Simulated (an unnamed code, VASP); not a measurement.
Given: the input of a run of the unnamed code on CsBr.

Contents of input.yaml:

```yaml
crystal:
  lattice:
    - [4.4104598805, 0.0, 0.0]
    - [0.0, 4.4104598805, 0.0]
    - [0.0, 0.0, 4.4104598805]
  atoms:
    - { symbol: Cs, position: [0.0, 0.0, 0.0] }
    - { symbol: Br, position: [0.5, 0.5, 0.5] }
kpoints:
  mp_grid: { grid: [6, 6, 6] }
scf:
  occupations: { method: fermi_dirac, width: 0.05 }
hamiltonian:
  xc: pbesol
  pseudopotentials: { kind: all_electron, lapw: { basis_error: 0.0005 } }
output:
  forces: true
  stress: true
  eigenvalues: true
```

Potentials or basis: all-electron LAPW, scalar-relativistic.

Launch:

```console
$ dft run input.yaml --threads 1 --pin off --max-ram 3072MiB --backend cpu --events-out ev --progress --plain --runs-dir out
```

Question: Set up the same calculation for VASP 6.6.1. Potentials there: VASP PAW PBE potentials, release 64 (Cs_sv, Br).

Answer: As run (the cutoff follows the program's own potentials):

File INCAR:

```
SYSTEM = CsBr
PREC     = Accurate       ! precision mode
ENCUT    = 500            ! plane-wave cutoff, eV
EDIFF    = 1E-6           ! SCF threshold, eV
ISMEAR   = -1             ! smearing method
SIGMA    = 0.05           ! smearing width, eV
LREAL    = .False.        ! projectors in reciprocal space
LASPH    = .True.         ! aspherical terms in the spheres
NELM     = 120            ! most SCF steps
ALGO     = Normal         ! electronic algorithm
ISIF     = 2              ! what is computed and relaxed
LWAVE    = .False.        ! write WAVECAR
LCHARG   = .False.        ! write CHGCAR
GGA      = PS             ! functional
NBANDS   = 15             ! bands
GGA_COMPAT= .False.
```

Contents of KPOINTS:

```
regular mesh
0
Gamma
  6 6 6
  0 0 0
```

File POSCAR:

```
CsBr
1.0
    4.4104598805      0.0000000000      0.0000000000
    0.0000000000      4.4104598805      0.0000000000
    0.0000000000      0.0000000000      4.4104598805
Cs Br
1 1
Direct
    0.0000000000      0.0000000000      0.0000000000
    0.5000000000      0.5000000000      0.5000000000
```

Potentials or basis: VASP PAW PBE potentials, release 64 (Cs_sv, Br).

The run is started by

```bash
$ cat potpaw_PBE.64/Cs_sv/POTCAR potpaw_PBE.64/Br/POTCAR > POTCAR
$ mpirun -np 1 vasp_std > vasp.out
```

Both were run:

|  | VASP | unnamed code | unnamed code less VASP |
| --- | --- | --- | --- |
| gap on the k mesh at the Fermi level (eV) | 4.02 | 4.03 | +0.011 |
| least direct gap on the mesh (eV) | 4.05 | 4.05 | +0.008 |
| pressure (GPa) | -1.3 | -1.4 | -0.03 |

VASP's potentials were made for PBE, not for PBEsol. The unnamed code ran all-electron here, and VASP with PAW potentials.

Neither program's run includes spin-orbit coupling.

Run times:

- unnamed code: 8.4 s of wall time on 1 thread of an Arm Neoverse N1, started by `dft run input.yaml --threads 1 --pin off --max-ram 3072MiB --backend cpu --events-out ev --progress --plain --runs-dir out`.

Each run was timed once on a shared host, so it is rough. A time includes anything else that the run computed. The unnamed code was a development build. These times show the scale of the cost.
